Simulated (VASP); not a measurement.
# InPd in VASP: notebook

Runs on InPd. Level: PBE. Tasks: single point.

Everything below comes from runs of VASP 6.6.1. Logs are shortened: lines on timing, memory, paths and dates and some standing lists are left out, and cuts for length are marked.

## 1. The cell of the first run

It takes space group Pm-3m (No. 221, cubic). The conventional cell has a = 3.272 Å, b = 3.272 Å, c = 3.272 Å, α = 90.00°, β = 90.00°, γ = 90.00°. In (site symmetry m-3m) has 8 Pd at 2.83 Å and 6 In at 3.27 Å within 3.7 Å. Pd (site symmetry m-3m) has 8 In at 2.83 Å and 6 Pd at 3.27 Å within 3.7 Å.

## 2. Single point, PBE

File INCAR:

```
SYSTEM = InPd
PREC = Accurate ; ENCUT = 500
EDIFF = 1E-6 ; ISMEAR = -1
SIGMA = 0.05 ; LREAL = .FALSE.
LASPH = .TRUE. ; NELM = 120
ALGO = Normal ; ISIF = 2
LWAVE = .FALSE. ; LCHARG = .FALSE.
GGA = PE ; NBANDS = 18
GGA_COMPAT = .FALSE.
```

File KPOINTS:

```
Automatic mesh
0
G
  7 7 7
  0 0 0
```

File POSCAR:

```
InPd
1.0
    3.2718847800      0.0000000000      0.0000000000
    0.0000000000      3.2718847800      0.0000000000
    0.0000000000      0.0000000000      3.2718847800
In Pd
1 1
Direct
    0.0000000000      0.0000000000      0.0000000000
    0.5000000000      0.5000000000      0.5000000000
```

Potentials or basis: VASP PAW PBE potentials, release 64 (In_d, Pd).

Started as:

```
> cat potpaw_PBE.64/In_d/POTCAR potpaw_PBE.64/Pd/POTCAR > POTCAR
> mpirun -np 1 vasp_std > vasp.out
```

OUTCAR:

```text
SYSTEM = InPd
   PREC = Accurate
   ENCUT = 500
   EDIFF = 1E-6
   ISMEAR = -1
   LREAL = .FALSE.
   LASPH = .TRUE.
   NELM = 120
   ISIF = 2
   GGA = PE

 ion  position               nearest neighbor table
   1  0.000  0.000  0.000-   2 2.83   2 2.83   2 2.83   2 2.83   2 2.83   2 2.83   2 2.83   2 2.83

   2  0.500  0.500  0.500-   1 2.83   1 2.83   1 2.83   1 2.83   1 2.83   1 2.83   1 2.83   1 2.83

  LATTYP: Found a simple cubic cell.
 ALAT       =     3.2718847800

  Lattice vectors:

 A1 = (   3.2718847800,   0.0000000000,   0.0000000000)
 A2 = (   0.0000000000,   3.2718847800,   0.0000000000)
 A3 = (   0.0000000000,   0.0000000000,   3.2718847800)

Analysis of symmetry for initial positions (statically):
=====================================================================
 Subroutine PRICEL returns:
 Original cell was already a primitive cell.

 Routine SETGRP: Setting up the symmetry group for a
 simple cubic supercell.

 Subroutine GETGRP returns: Found 48 space group operations
 (whereof 48 operations were pure point group operations)
 out of a pool of 48 trial point group operations.

The static configuration has the point symmetry O_h .

Analysis of symmetry for dynamics (positions and initial velocities):
=====================================================================
 Subroutine PRICEL returns:
 Original cell was already a primitive cell.

 Routine SETGRP: Setting up the symmetry group for a
 simple cubic supercell.

 Subroutine GETGRP returns: Found 48 space group operations
 (whereof 48 operations were pure point group operations)
 out of a pool of 48 trial point group operations.

The dynamic configuration has the point symmetry O_h .

 Subroutine INISYM returns: Found 48 space group operations
 (whereof 48 operations are pure point group operations),
 and found     1 'primitive' translations

----------------------------------------------------------------------------------------

                                     Primitive cell

  volume of cell :      35.0263

  direct lattice vectors                    reciprocal lattice vectors
     3.271884780  0.000000000  0.000000000     0.305634234  0.000000000  0.000000000
     0.000000000  3.271884780  0.000000000     0.000000000  0.305634234  0.000000000
     0.000000000  0.000000000  3.271884780     0.000000000  0.000000000  0.305634234

  length of vectors
     3.271884780  3.271884780  3.271884780     0.305634234  0.305634234  0.305634234

  position of ions in fractional coordinates (direct lattice)
     0.000000000  0.000000000  0.000000000
     0.500000000  0.500000000  0.500000000

  ion indices of the primitive-cell ions
   primitive index   ion index
                 1           1
                 2           2

----------------------------------------------------------------------------------------

 KPOINTS: Automatic mesh

Automatic generation of k-mesh.
 Grid dimensions read from file:
 generate k-points for:    7    7    7

 Generating k-lattice:

  Cartesian coordinates                     Fractional coordinates (reciprocal lattice)
     0.043662033  0.000000000  0.000000000     0.142857143  0.000000000  0.000000000
     0.000000000  0.043662033  0.000000000     0.000000000  0.142857143  0.000000000
     0.000000000  0.000000000  0.043662033     0.000000000  0.000000000  0.142857143

  Length of vectors
     0.043662033  0.043662033  0.043662033

  Shift w.r.t. Gamma in fractional coordinates (k-lattice)
     0.000000000  0.000000000  0.000000000

 Subroutine IBZKPT returns following result:
 ===========================================

 Found     20 irreducible k-points:

 Following reciprocal coordinates:
            Coordinates               Weight
  0.000000  0.000000  0.000000      1.000000
  0.142857  0.000000  0.000000      6.000000
  0.285714  0.000000  0.000000      6.000000
  0.428571  0.000000  0.000000      6.000000
  0.142857  0.142857  0.000000     12.000000
  0.285714  0.142857  0.000000     24.000000
[... 12 lines left out ...]
  0.428571  0.428571  0.285714     24.000000
  0.428571  0.428571  0.428571      8.000000
   k-points           NKPTS =     20   k-points in BZ     NKDIM =     20   number of bands    NBANDS=     18
   number of dos      NEDOS =    301   number of ions     NIONS =      2
   total plane-waves  NPLWV =  13824
   dimension x,y,z NGX =    24 NGY =   24 NGZ =   24
   dimension x,y,z NGXF=    48 NGYF=   48 NGZF=   48
   ions per type =               1   1
   NGX,Y,Z   is equivalent  to a cutoff of  12.19, 12.19, 12.19 a.u.
   NGXF,Y,Z  is equivalent  to a cutoff of  24.39, 24.39, 24.39 a.u.
 SYSTEM =  InPd
   PREC   = accura    normal or accurate (medium, high low for compatibility)
   ISTART =      0    job   : 0-new  1-cont  2-samecut
   ICHARG =      2    charge: 1-file 2-atom 10-const
   ISPIN  =      1    spin polarized calculation?
   LNONCOLLINEAR =      F non collinear calculations
   LSORBIT =      F    spin-orbit coupling
   LASPH  =      T    aspherical Exc in radial PAW
   ENCUT  =  500.0 eV  36.75 Ry    6.06 a.u.   5.97  5.97  5.97*2*pi/ulx,y,z
   NELM   =    120;   NELMIN=  2; NELMDL= -5     # of ELM steps
   EDIFF  = 0.1E-05   stopping-criterion for ELM
   LREAL  =      F    real-space projection
   EDIFFG = 0.1E-04   stopping-criterion for IOM
   NSW    =      0    number of steps for IOM
   IBRION =     -1    ionic relax: 0-MD 1-quasi-New 2-CG
   NFREE  =      0    steps in history (QN), initial steepest desc. (CG)
   ISIF   =      2    stress and relaxation
   ISYM   =      2    0-nonsym 1-usesym 2-fastsym
   POTIM  = 0.5000    time-step for ionic-motion
   TEBEG  =    0.0;   TEEND  =   0.0 temperature during run
   PSTRESS=    0.0 pullay stress
   NELECT =      23.0000    total number of electrons
   NUPDOWN=      -1.0000    fix difference up-down
   EMIN   =  10.00;   EMAX   =-10.00  energy-range for DOS
   EFERMI =   0.00;   METHOD = LEGACY
   ISMEAR =    -1;   SIGMA  =   0.05  broadening in eV -4-tet -1-fermi 0-gaus
   EFERMI_NEDOS =   21; number of points for ismear=-14 and -15
   IALGO  =     38    algorithm
   IMIX   =      4    mixing-type and parameters
     AMIX     =   0.40;   BMIX     =  1.00
     AMIX_MAG =   1.60;   BMIX_MAG =  1.00
  volume/ion in A,a.u.               =      17.51       118.18
  Fermi-wavevector in a.u.,A,eV,Ry     =   1.422938  2.688964 27.548447  2.024754
  Thomas-Fermi vector in A             =   2.543589
   LORBIT       =      0    0 simple, 1 ext, 2 COOP (PROOUT), +10 PAW based schemes
   GGA     = PE    functional components
   LHFCALC =     F    Hartree Fock is set to
   AEXX    =    0.0000 exact exchange contribution
   IVDW    =     0    specifies the selected vdW correction
   LEPSILON=     F    determine dielectric tensor
   LRPA    =     F    only Hartree local field effects (RPA)
 non-spin polarized calculation
  energy-cutoff  :      500.00
  volume of cell :       35.03
 maximum number of plane-waves:       904
 NGX is ok and might be reduce to    24

 number of electron      22.9999997 magnetization

 Free energy of the ion-electron system (eV)
  ---------------------------------------------------
  ext. energy  EPLUGINS =         0.00000000
  ---------------------------------------------------
  free energy    TOTEN  =        -8.75054733 eV

  energy without entropy =       -8.74305512  energy(sigma->0) =       -8.74680122

 E-fermi :  10.7036     XC(G=0): -12.2304

 val. band max:       10.6967629779   @ k =   0.4286   0.4286   0.4286
 cond. band min:      10.7719631236   @ k =   0.4286   0.2857   0.2857
 fundamental gap:      0.0752001457
 Fermi energy:        10.7036430690

 k-point     1 :       0.0000    0.0000    0.0000
  band No.  band energies     occupation
      1      -4.4559      2.00000
      2      -4.4559      2.00000
      3      -4.0468      2.00000
      4      -4.0468      2.00000
      5      -4.0468      2.00000
      6       0.4331      2.00000
[... 10 lines left out ...]
     17      21.0716      0.00000
     18      26.5084      0.00000

 k-point     2 :       0.1429    0.0000    0.0000
  band No.  band energies     occupation
      1      -4.4450      2.00000
      2      -4.3896      2.00000
      3      -4.0670      2.00000
      4      -4.0670      2.00000
      5      -4.0408      2.00000
      6       0.7570      2.00000
[... 10 lines left out ...]
     17      23.0091      0.00000
     18      25.8531      0.00000

 k-point     3 :       0.2857    0.0000    0.0000
  band No.  band energies     occupation
      1      -4.4205      2.00000
      2      -4.2414      2.00000
      3      -4.1120      2.00000
      4      -4.1120      2.00000
      5      -4.0272      2.00000
      6       1.7174      2.00000
[... 10 lines left out ...]
     17      24.8482      0.00000
     18      24.8498      0.00000

 k-point     4 :       0.4286    0.0000    0.0000
  band No.  band energies     occupation
      1      -4.4007      2.00000
      2      -4.1477      2.00000
      3      -4.1477      2.00000
      4      -4.1236      2.00000
      5      -4.0163      2.00000
      6       3.2359      2.00000
[... 291 lines left out ...]
      4      -4.0771      2.00000
      5      -3.9506      2.00000
      6       4.4347      2.00000
[... 10 lines left out ...]
     17      20.3805      0.00000
     18      22.9596      0.00000

 k-point    19 :       0.4286    0.4286    0.2857
  band No.  band energies     occupation
      1      -4.3371      2.00000
      2      -4.2620      2.00000
      3      -4.2610      2.00000
      4      -4.0140      2.00000
      5      -3.8707      2.00000
      6       4.8631      2.00000
[... 10 lines left out ...]
     17      18.4670      0.00000
     18      20.6398      0.00000

 k-point    20 :       0.4286    0.4286    0.4286
  band No.  band energies     occupation
      1      -4.3182      2.00000
      2      -4.3052      2.00000
      3      -4.3052      2.00000
      4      -3.8677      2.00000
      5      -3.8677      2.00000
      6       5.3502      2.00000
[... 10 lines left out ...]
     17      15.9860      0.00000
     18      18.1643      0.00000

------------------------ aborting loop because EDIFF is reached ----------------------------------------

  FORCE on cell =-STRESS in cart. coord.  units (eV):
  Direction    XX          YY          ZZ          XY          YZ          ZX
  --------------------------------------------------------------------------------------
  -------------------------------------------------------------------------------------
  Total        0.8734330      0.8734330      0.8734330     -0.0000000     -0.0000000      0.0000000
  in kB       39.9527015     39.9527015     39.9527015     -0.0000000     -0.0000000      0.0000000
  external PRESSURE =      39.9527015 kB  Pullay stress =       0.0000000 kB

 VOLUME and BASIS-vectors are now :
 -----------------------------------------------------------------------------
  energy-cutoff  :      500.00
  volume of cell :       35.03
      direct lattice vectors                 reciprocal lattice vectors
     3.271884780  0.000000000  0.000000000     0.305634234  0.000000000  0.000000000
     0.000000000  3.271884780  0.000000000     0.000000000  0.305634234  0.000000000
     0.000000000  0.000000000  3.271884780     0.000000000  0.000000000  0.305634234

 POSITION                                       TOTAL-FORCE (eV/Angst)
 -----------------------------------------------------------------------------------
      0.00000      0.00000      0.00000         0.000000      0.000000      0.000000
      1.63594      1.63594      1.63594         0.000000      0.000000      0.000000
 -----------------------------------------------------------------------------------
    total drift:                                0.000000      0.000000     -0.000000

  FREE ENERGIE OF THE ION-ELECTRON SYSTEM (eV)
  ---------------------------------------------------
  free  energy   TOTEN  =        -8.7505473253 eV

  energy  without entropy=       -8.7430551223  energy(sigma->0) =       -8.74680122
```

Run time: 14 s. Hardware: 1 thread of Intel Xeon 8259CL, shared host; peak memory 0.14 GiB.

What came out:

| Quantity | Value |
| --- | --- |
| Free energy | -8.7505 eV |
| Pressure | 4.0 GPa |
| Band gap on the k mesh | zero (an odd number of electrons rules out a gap without spin polarisation) |

Caveat: the cell stands under pressure; spin-orbit coupling is left out, which moves the levels of the heavy elements.

## 3. Single point, PBE

File INCAR:

```
ALGO = Normal ; EDIFF = 1E-6
ENCUT = 500 ; GGA = PE
GGA_COMPAT = False ; ISIF = 2
ISMEAR = -1 ; LASPH = True
LCHARG = False ; LREAL = False
LWAVE = False ; NBANDS = 18
NELM = 120 ; PREC = Accurate
SIGMA = 0.05
```

File KPOINTS:

```
k-points
0
Gamma
  7 7 7
```

File POSCAR:

```
InPd
1.0
    3.2718847800     -0.0163594239      0.0000000000
   -0.0163594239      3.2718847800      0.0000000000
    0.0000000000      0.0000000000      3.2718847800
In Pd
1 1
Direct
    0.0000000000      0.0000000000      0.0000000000
    0.5000000000      0.5000000000      0.5000000000
```

Potentials or basis: VASP PAW PBE potentials, release 64 (In_d, Pd).

Started as:

```
> cat potpaw_PBE.64/In_d/POTCAR potpaw_PBE.64/Pd/POTCAR > POTCAR
> mpirun -np 1 vasp_std > vasp.out
```

Run time: 34 s. Hardware: 1 thread of Intel Xeon 8259CL, shared host; peak memory 0.16 GiB.

It converged, with:

* Free energy: -8.7501 eV
* Pressure: 4.0 GPa
* Band gap on the k mesh: zero (an odd number of electrons rules out a gap without spin polarisation)

Stress tensor (GPa, compression positive):
```
4.01 0.41 0.00
0.41 4.01 0.00
0.00 0.00 3.99
```

Levels at points of the mesh, in eV from the Fermi level:
```tsv
k point	band 7	band 8	band 9	band 10	band 11	band 12	band 13	band 14	band 15	band 16
(0.00, 0.00, 0.00)	-4.03	-4.03	-2.50	-2.49	-2.48	4.00	4.02	4.04	9.23	10.37
```

Caveat: the cell stands under pressure; spin-orbit coupling is left out, which moves the levels of the heavy elements.

The gap in the log of VASP goes by the Fermi energy; the results here count the filled bands.